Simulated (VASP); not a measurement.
A run of VASP 6.6.1 is set up as follows.

The input INCAR:

```
  ALGO = Normal
  EDIFF = 1E-8
  ENCUT = 520
  GGA = PE
  ISIF = 2
  ISMEAR = -1
  ISPIN = 2
  LASPH = T
  LCHARG = F
  LEFG = T
  LMAXMIX = 4
  LORBIT = 11
  LREAL = Auto
  LUSENCCL = F
  LWAVE = F
  MAGMOM = 0 0 0 0 0 0 0 0 -0.01 0 0 0 0 -0.01 0 0 0 0.02 0 0 0 0 0 0.01 0 0 0 0 0.01 0 0.09 0.25 0.02 0.01 0 0 0 0 0.01 0 0.35
  NBANDS = 169
  NELECT = 277.0
  NELM = 150
  NUPDOWN = 1.0
  PREC = Accurate
  SIGMA = 0.01
```

The input KPOINTS:

```
Automatic mesh
0
Gamma
  2 2 2
  0.5 0.5 0.5
```

The input POSCAR:

```
Li8Nb8O25
1.0
    2.5949501352      1.4981951591      4.6722232478
   -5.1899002704      2.9963903182      9.3444464955
    0.0000000000     -5.9927806363      9.3444464955
Li Nb O
8 8 25
Direct
    0.7780746761      0.3210853373      0.3513137704
    0.2049797607      0.1175055813      0.1115724062
    0.7026250463      0.3574778191      0.8710782030
    0.2146110675      0.1072612680      0.6091981138
    0.7411194177      0.8584784137      0.3638785748
    0.2333557524      0.6054267252      0.1125295330
    0.7210757283      0.8571626631      0.8555829951
    0.1818367232      0.6222135035      0.6221939752
    0.9599626992      0.4955963989      0.5111563288
    0.5018421156      0.2467078874      0.2517213311
    0.9988832486      0.4990149729      1.0006778963
    0.4867149209      0.2525930095      0.7469859831
    1.0011195220      0.9923054406      0.5050951409
    0.5262282879      0.7745066220      0.2291121179
    1.0151443692      1.0064631597      0.9906677900
    0.4885326014      0.7485659574      0.7549600513
    0.2572894284      0.3257990647      0.4458312577
    0.6435207493      0.4418112267      0.1451908232
    0.8869131334      0.1356514290      0.3246478462
    0.3852727526      0.0705638079      0.3917507228
    0.7825362620      0.1930585191      0.0716571907
    0.1558663014      0.3867971704      0.1881162337
    0.2700248419      0.3220097440      0.9423539401
    0.5945997647      0.4526474406      0.6413956407
    0.8810056386      0.1422864877      0.8205920655
    0.3886478820      0.0685521431      0.8874401265
    0.7704944493      0.1922946861      0.5736852236
    0.1256130159      0.3841861090      0.6939028211
    0.2818270816      0.8180733458      0.4462703773
    0.6344586988      0.9525237561      0.1385631230
    0.9059457384      0.6504117374      0.3192417751
    0.3084424923      0.6000567490      0.4068096771
    0.7816444724      0.7043931415      0.0618358538
    0.1523220910      0.8937906735      0.1892294900
    0.2695456969      0.8218685699      0.9467639207
    0.6395427234      0.9407438840      0.6409534415
    0.8772813294      0.6402219026      0.8251503365
    0.3857409248      0.5681285153      0.8918934769
    0.7671053364      0.6893887410      0.5789295845
    0.1333712475      0.8893279204      0.6965787872
    0.6154977422      0.5240181533      0.3506000604
```

Potentials or basis: VASP PAW PBE potentials, release 64 (Li_sv, Nb_sv, O).

Launch:

```sh
$ cat potpaw_PBE.64/Li_sv/POTCAR potpaw_PBE.64/Nb_sv/POTCAR potpaw_PBE.64/O/POTCAR > POTCAR
$ mpirun -np 1 vasp_std > vasp.out
```

Q: Estimate the largest force.

A: 0.511 eV/Å.

Forces on the atoms (eV/Å):
```
Li   0.000 -0.005  0.008
Li  -0.003  0.010 -0.001
Li   0.008 -0.004 -0.012
Li   0.003  0.008  0.000
Li   0.003 -0.006 -0.002
Li  -0.003 -0.002 -0.006
Li  -0.002 -0.005 -0.009
Li  -0.002  0.010 -0.014
Nb   0.043 -0.022  0.079
Nb   0.039  0.012  0.046
Nb   0.041 -0.003  0.016
Nb   0.014 -0.020  0.055
Nb   0.021  0.009 -0.006
Nb   0.024  0.016  0.019
Nb   0.055  0.006  0.000
Nb   0.041  0.042  0.064
O    0.004 -0.013  0.022
O    0.013  0.005 -0.033
O   -0.022 -0.026 -0.019
O   -0.039 -0.010 -0.015
O   -0.028  0.005  0.020
O   -0.001  0.011 -0.037
O   -0.016 -0.023  0.022
O    0.016  0.058 -0.028
O   -0.017 -0.021 -0.010
O   -0.050 -0.027 -0.053
O    0.023  0.026  0.021
O   -0.006  0.016 -0.037
O    0.008  0.002  0.018
O    0.015  0.021 -0.012
O   -0.030 -0.017 -0.001
O   -0.430 -0.247 -0.122
O   -0.002 -0.001  0.020
O   -0.014  0.021 -0.014
O   -0.020 -0.004  0.007
O    0.011  0.003 -0.026
O   -0.056 -0.029 -0.034
O   -0.038 -0.022 -0.015
O   -0.026  0.003  0.024
O    0.022  0.006 -0.008
O    0.402  0.218  0.074
```

Caveat: the k points lie up to 0.57 Å⁻¹ apart; the cell carries a net charge on a neutralising background, which shifts energy and pressure; without QUAD_EFG the Cq values of the log hold for a quadrupole moment of 1 mb, not for the nuclei; the total moment is fixed, so each spin has its own Fermi level and the state may be an excited one.

Time and hardware: the VASP run behind this (41 atoms in its input) needed 2.9 min on one NVIDIA H100 GPU, with one MPI rank of Intel Xeon 8481C. The host was shared with other jobs, which can slow a run.
